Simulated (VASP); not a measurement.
# Br (P3_121) in VASP: single point with PBEsol

Aim: the single point of Br with PBEsol.

Everything below comes from runs of VASP 6.6.1. Logs are shortened: lines on timing, memory, paths and dates and some standing lists are left out, and cuts for length are marked.

### Step 1. The cell of the first run

Symmetry: P3_121, No. 152, trigonal system. The conventional cell has a = 4.621 Å, b = 4.621 Å, c = 5.242 Å, α = 90.00°, β = 90.00°, γ = 120.00°. Within 3.3 Å of Br (site symmetry 2) lie 2 Br at 2.51 Å.

### Step 2. Single point, PBEsol

Input file INCAR:

```
SYSTEM = Br
PREC = Accurate
ENCUT = 500
EDIFF = 1E-6
ISMEAR = 0
SIGMA = 0.1
LREAL = .False.
LASPH = .True.
NELM = 120
ALGO = Normal
ISIF = 2
LWAVE = .False.
LCHARG = .True.
GGA = PS
LELF = .True.
LVHAR = .True.
NBANDS = 18
GGA_COMPAT = .False.
```

Input file KPOINTS:

```
Automatic mesh
0
Gamma
  6 6 4
  0 0 0
```

Input file POSCAR:

```
Br
1.0
    4.6206975968      0.0000000000      0.0000000000
   -2.3103487985      4.0016415021      0.0000000000
    0.0000000000      0.0000000000      5.2423361008
Br
3
Direct
    0.2254000000      0.0000000000      0.3333333333
    0.0000000000      0.2254000000      0.6666666667
    0.7746000000      0.7746000000      0.0000000000
```

Potentials or basis: VASP PAW PBE potentials, release 64 (Br).

Started as:

```bash
$ cat potpaw_PBE.64/Br/POTCAR > POTCAR
$ mpirun -np 1 vasp_std > vasp.out
```

OUTCAR:

```text
SYSTEM = Br
   PREC = Accurate
   ENCUT = 500
   EDIFF = 1E-6
   ISMEAR = 0
   LREAL = .False.
   LASPH = .True.
   NELM = 120
   ISIF = 2
   GGA = PS

 ion  position               nearest neighbor table
   1  0.225  0.000  0.333-   3 2.51   2 2.51
   2  0.000  0.225  0.667-   3 2.51   1 2.51
   3  0.775  0.775  0.000-   1 2.51   2 2.51

  LATTYP: Found a hexagonal cell.
 ALAT       =     4.6206975968
 C/A-ratio  =     1.1345334749

  Lattice vectors:

 A1 = (   4.6206975968,   0.0000000000,   0.0000000000)
 A2 = (  -2.3103487985,   4.0016415021,   0.0000000000)
 A3 = (   0.0000000000,   0.0000000000,   5.2423361008)

Analysis of symmetry for initial positions (statically):
=====================================================================
 Subroutine PRICEL returns:
 Original cell was already a primitive cell.

 Routine SETGRP: Setting up the symmetry group for a
 hexagonal supercell.

 Subroutine GETGRP returns: Found  6 space group operations
 (whereof  2 operations were pure point group operations)
 out of a pool of 24 trial point group operations.

The static configuration has the point symmetry C_2 .
 The point group associated with its full space group is D_3 .

Analysis of symmetry for dynamics (positions and initial velocities):
=====================================================================
 Subroutine PRICEL returns:
 Original cell was already a primitive cell.

 Routine SETGRP: Setting up the symmetry group for a
 hexagonal supercell.

 Subroutine GETGRP returns: Found  6 space group operations
 (whereof  2 operations were pure point group operations)
 out of a pool of 24 trial point group operations.

The dynamic configuration has the point symmetry C_2 .
 The point group associated with its full space group is D_3 .

 Subroutine INISYM returns: Found  6 space group operations
 (whereof  2 operations are pure point group operations),
 and found     1 'primitive' translations

----------------------------------------------------------------------------------------

                                     Primitive cell

  volume of cell :      96.9328

  direct lattice vectors                    reciprocal lattice vectors
     4.620697597  0.000000000  0.000000000     0.216417538  0.124948724  0.000000000
    -2.310348799  4.001641502  0.000000000     0.000000000  0.249897448  0.000000000
     0.000000000  0.000000000  5.242336101     0.000000000  0.000000000  0.190754652

  length of vectors
     4.620697597  4.620697597  5.242336101     0.249897448  0.249897448  0.190754652

  position of ions in fractional coordinates (direct lattice)
     0.225400000  0.000000000  0.333333333
     1.000000000  0.225400000  0.666666667
     0.774600000  0.774600000  0.000000000

  ion indices of the primitive-cell ions
   primitive index   ion index
                 1           1
                 2           2
                 3           3

----------------------------------------------------------------------------------------

 KPOINTS: Automatic mesh

Automatic generation of k-mesh.
 Grid dimensions read from file:
 generate k-points for:    6    6    4

 Generating k-lattice:

  Cartesian coordinates                     Fractional coordinates (reciprocal lattice)
     0.036069590  0.020824787  0.000000000     0.166666667  0.000000000  0.000000000
     0.000000000  0.041649575  0.000000000     0.000000000  0.166666667  0.000000000
     0.000000000  0.000000000  0.047688663     0.000000000  0.000000000  0.250000000

  Length of vectors
     0.041649575  0.041649575  0.047688663

  Shift w.r.t. Gamma in fractional coordinates (k-lattice)
     0.000000000  0.000000000  0.000000000

 Subroutine IBZKPT returns following result:
 ===========================================

 Found     24 irreducible k-points:

 Following reciprocal coordinates:
            Coordinates               Weight
  0.000000  0.000000  0.000000      1.000000
  0.166667 -0.000000  0.000000      6.000000
  0.333333  0.000000  0.000000      6.000000
  0.500000  0.000000  0.000000      3.000000
  0.166667  0.166667  0.000000      6.000000
  0.333333  0.166667  0.000000     12.000000
[... 16 lines left out ...]
  0.333333  0.166667  0.500000     12.000000
  0.333333  0.333333  0.500000      2.000000
   k-points           NKPTS =     24   k-points in BZ     NKDIM =     24   number of bands    NBANDS=     18
   number of dos      NEDOS =    301   number of ions     NIONS =      3
   total plane-waves  NPLWV =  51840
   dimension x,y,z NGX =    36 NGY =   36 NGZ =   40
   dimension x,y,z NGXF=    72 NGYF=   72 NGZF=   80
   ions per type =               3
   NGX,Y,Z   is equivalent  to a cutoff of  12.95, 12.95, 12.68 a.u.
   NGXF,Y,Z  is equivalent  to a cutoff of  25.90, 25.90, 25.37 a.u.
 SYSTEM =  Br
   PREC   = accura    normal or accurate (medium, high low for compatibility)
   ISTART =      0    job   : 0-new  1-cont  2-samecut
   ICHARG =      2    charge: 1-file 2-atom 10-const
   ISPIN  =      1    spin polarized calculation?
   LNONCOLLINEAR =      F non collinear calculations
   LSORBIT =      F    spin-orbit coupling
   LASPH  =      T    aspherical Exc in radial PAW
   ENCUT  =  500.0 eV  36.75 Ry    6.06 a.u.   8.42  8.42  9.56*2*pi/ulx,y,z
   NELM   =    120;   NELMIN=  2; NELMDL= -5     # of ELM steps
   EDIFF  = 0.1E-05   stopping-criterion for ELM
   LREAL  =      F    real-space projection
   EDIFFG = 0.1E-04   stopping-criterion for IOM
   NSW    =      0    number of steps for IOM
   IBRION =     -1    ionic relax: 0-MD 1-quasi-New 2-CG
   NFREE  =      0    steps in history (QN), initial steepest desc. (CG)
   ISIF   =      2    stress and relaxation
   ISYM   =      2    0-nonsym 1-usesym 2-fastsym
   POTIM  = 0.5000    time-step for ionic-motion
   TEBEG  =    0.0;   TEEND  =   0.0 temperature during run
   PSTRESS=    0.0 pullay stress
   NELECT =      21.0000    total number of electrons
   NUPDOWN=      -1.0000    fix difference up-down
   EMIN   =  10.00;   EMAX   =-10.00  energy-range for DOS
   EFERMI =   0.00;   METHOD = LEGACY
   ISMEAR =     0;   SIGMA  =   0.10  broadening in eV -4-tet -1-fermi 0-gaus
   EFERMI_NEDOS =   21; number of points for ismear=-14 and -15
   IALGO  =     38    algorithm
   IMIX   =      4    mixing-type and parameters
     AMIX     =   0.40;   BMIX     =  1.00
     AMIX_MAG =   1.60;   BMIX_MAG =  1.00
  volume/ion in A,a.u.               =      32.31       218.04
  Fermi-wavevector in a.u.,A,eV,Ry     =   0.983236  1.858046 13.153471  0.966753
  Thomas-Fermi vector in A             =   2.114379
   LORBIT       =      0    0 simple, 1 ext, 2 COOP (PROOUT), +10 PAW based schemes
   GGA     = PS    functional components
   LHFCALC =     F    Hartree Fock is set to
   AEXX    =    0.0000 exact exchange contribution
   IVDW    =     0    specifies the selected vdW correction
   LEPSILON=     F    determine dielectric tensor
   LRPA    =     F    only Hartree local field effects (RPA)
 non-spin polarized calculation
 Gauss-broadening in eV      SIGMA  =   0.10
  energy-cutoff  :      500.00
  volume of cell :       96.93
 maximum number of plane-waves:      2480
 NGX is ok and might be reduce to    36

 number of electron      20.9999998 magnetization

 Free energy of the ion-electron system (eV)
  ---------------------------------------------------
  ext. energy  EPLUGINS =         0.00000000
  ---------------------------------------------------
  free energy    TOTEN  =        -3.35964177 eV

  energy without entropy =       -3.33660937  energy(sigma->0) =       -3.34812557

 E-fermi :   1.2106     XC(G=0):  -8.2450

 val. band max:        1.1950627231   @ k =   0.0000   0.0000   0.0000
 cond. band min:       1.2155702839   @ k =   0.3333   0.1667   0.0000
 fundamental gap:      0.0205075608
 Fermi energy:         1.2105728091

 k-point     1 :       0.0000    0.0000    0.0000
  band No.  band energies     occupation
      1     -15.9502      2.00000
      2     -13.3592      2.00000
      3     -13.3592      2.00000
      4      -3.9241      2.00000
      5      -3.9241      2.00000
      6      -3.2901      2.00000
[... 10 lines left out ...]
     17       9.5294      0.00000
     18       9.5592      0.00000

 k-point     2 :       0.1667   -0.0000    0.0000
  band No.  band energies     occupation
      1     -15.8929      2.00000
      2     -13.4092      2.00000
      3     -13.3643      2.00000
      4      -4.0922      2.00000
      5      -4.0461      2.00000
      6      -3.3106      2.00000
[... 10 lines left out ...]
     17       9.5149      0.00000
     18       9.9327      0.00000

 k-point     3 :       0.3333    0.0000    0.0000
  band No.  band energies     occupation
      1     -15.7679      2.00000
      2     -13.5230      2.00000
      3     -13.3740      2.00000
      4      -4.3235      2.00000
      5      -4.2309      2.00000
      6      -3.2617      2.00000
[... 10 lines left out ...]
     17       9.8911      0.00000
     18      11.0862      0.00000

 k-point     4 :       0.5000    0.0000    0.0000
  band No.  band energies     occupation
      1     -15.6989      2.00000
      2     -13.5881      2.00000
      3     -13.3786      2.00000
      4      -4.3808      2.00000
      5      -4.3221      2.00000
      6      -3.1059      2.00000
[... 10 lines left out ...]
     17      10.4731      0.00000
     18      10.8661      0.00000

 k-point     5 :       0.1667    0.1667    0.0000
  band No.  band energies     occupation
      1     -15.8009      2.00000
      2     -13.4785      2.00000
      3     -13.3858      2.00000
      4      -4.2354      2.00000
      5      -4.2329      2.00000
      6      -3.2671      2.00000
[... 10 lines left out ...]
     17      10.1234      0.00000
     18      10.5524      0.00000

 k-point     6 :       0.3333    0.1667    0.0000
  band No.  band energies     occupation
      1     -15.7000      2.00000
      2     -13.5511      2.00000
      3     -13.4157      2.00000
      4      -4.3592      2.00000
      5      -4.3247      2.00000
      6      -3.0987      2.00000
[... 10 lines left out ...]
     17      10.2931      0.00000
     18      10.9043      0.00000

 k-point     7 :       0.3333    0.3333    0.0000
  band No.  band energies     occupation
      1     -15.6650      2.00000
      2     -13.5020      2.00000
      3     -13.5020      2.00000
      4      -4.3582      2.00000
      5      -4.3582      2.00000
      6      -2.8473      2.00000
[... 10 lines left out ...]
     17       9.7698      0.00000
     18      10.8634      0.00000

 k-point     8 :       0.0000    0.0000    0.2500
  band No.  band energies     occupation
      1     -15.7490      2.00000
      2     -14.3191      2.00000
      3     -12.5626      2.00000
      4      -4.2958      2.00000
      5      -3.5882      2.00000
      6      -3.2631      2.00000
[... 10 lines left out ...]
     17       9.4674      0.00000
     18       9.5073      0.00000
[... 229 lines left out ...]
     17       9.1034      0.00000
     18      10.7651      0.00000

 k-point    20 :       0.3333    0.0000    0.5000
  band No.  band energies     occupation
      1     -15.0846      2.00000
      2     -15.0187      2.00000
      3     -12.5218      2.00000
      4      -4.8412      2.00000
      5      -3.8505      2.00000
      6      -3.7278      2.00000
[... 10 lines left out ...]
     17      10.2634      0.00000
     18      11.0678      0.00000

 k-point    21 :       0.5000    0.0000    0.5000
  band No.  band energies     occupation
      1     -15.0540      2.00000
      2     -14.9598      2.00000
      3     -12.6203      2.00000
      4      -4.9902      2.00000
      5      -3.9793      2.00000
      6      -3.8372      2.00000
[... 10 lines left out ...]
     17      11.1157      0.00000
     18      11.4272      0.00000

 k-point    22 :       0.1667    0.1667    0.5000
  band No.  band energies     occupation
      1     -15.0941      2.00000
      2     -15.0527      2.00000
      3     -12.4730      2.00000
      4      -4.7541      2.00000
      5      -3.7926      2.00000
      6      -3.7213      2.00000
[... 10 lines left out ...]
     17       9.8551      0.00000
     18      11.0268      0.00000

 k-point    23 :       0.3333    0.1667    0.5000
  band No.  band energies     occupation
      1     -15.0384      2.00000
      2     -14.9771      2.00000
      3     -12.6167      2.00000
      4      -4.9357      2.00000
      5      -4.0575      2.00000
      6      -3.9580      2.00000
[... 10 lines left out ...]
     17      10.7817      0.00000
     18      11.2648      0.00000

 k-point    24 :       0.3333    0.3333    0.5000
  band No.  band energies     occupation
      1     -14.9856      2.00000
      2     -14.9856      2.00000
      3     -12.6626      2.00000
      4      -4.9489      2.00000
      5      -4.1626      2.00000
      6      -4.1626      2.00000
[... 10 lines left out ...]
     17      10.8553      0.00000
     18      10.8553      0.00000

------------------------ aborting loop because EDIFF is reached ----------------------------------------

  FORCE on cell =-STRESS in cart. coord.  units (eV):
  Direction    XX          YY          ZZ          XY          YZ          ZX
  --------------------------------------------------------------------------------------
  -------------------------------------------------------------------------------------
  Total        1.4671232      1.4671232      7.6576508     -0.0000000     -0.0000000      0.0000000
  in kB       24.2497124     24.2497124    126.5713920     -0.0000000     -0.0000000      0.0000000
  external PRESSURE =      58.3569389 kB  Pullay stress =       0.0000000 kB

 VOLUME and BASIS-vectors are now :
 -----------------------------------------------------------------------------
  energy-cutoff  :      500.00
  volume of cell :       96.93
      direct lattice vectors                 reciprocal lattice vectors
     4.620697597  0.000000000  0.000000000     0.216417538  0.124948724  0.000000000
    -2.310348799  4.001641502  0.000000000     0.000000000  0.249897448  0.000000000
     0.000000000  0.000000000  5.242336101     0.000000000  0.000000000  0.190754652

 POSITION                                       TOTAL-FORCE (eV/Angst)
 -----------------------------------------------------------------------------------
      1.04151      0.00000      1.74745         1.476953      0.000000     -0.000000
     -0.52075      0.90197      3.49489        -0.738477      1.279079      0.000000
      1.78960      3.09967      0.00000        -0.738477     -1.279079      0.000000
 -----------------------------------------------------------------------------------
    total drift:                                0.000003      0.000005     -0.000000

  FREE ENERGIE OF THE ION-ELECTRON SYSTEM (eV)
  ---------------------------------------------------
  free  energy   TOTEN  =        -3.3596417710 eV

  energy  without entropy=       -3.3366093700  energy(sigma->0) =       -3.34812557
```

Wall time 23 s (1 thread of Intel Xeon 8481C, shared host); peak memory 0.21 GiB.

Results:

```
Free energy            : -3.3596 eV
Pressure               : 5.8 GPa
Largest force          : 1.477 eV/Å
Band gap on the k mesh : zero (an odd number of electrons rules out a gap without spin polarisation)
```

Forces in eV/Å, atoms in the order of the input:
```
Br   1.477  0.000  0.000
Br  -0.738  1.279  0.000
Br  -0.738 -1.279  0.000
```

Levels at points of the mesh, in eV from the Fermi level:
```csv
k point,band 9,band 10,band 11,band 12,band 13,band 14
"(0.00, 0.00, 0.00)",-2.12,-0.37,-0.37,-0.02,4.67,6.42
"(0.50, 0.00, 0.00)",-2.50,-0.21,-0.02,0.84,5.39,6.77
"(0.00, 0.00, 0.50)",-2.56,-0.62,-0.62,-0.60,6.53,6.89
"(0.50, 0.00, 0.50)",-2.05,-0.63,0.25,0.27,5.88,7.25
```

Caveat: the stress differs along the axes, from 2 to 13 GPa; the PAW data sets were made with another functional, which shifts forces and pressure a little; an odd number of electrons without spin polarisation forces a metal; a magnetic or distorted state may lie lower.

The gap in the log of VASP goes by the Fermi energy; the results here count the filled bands.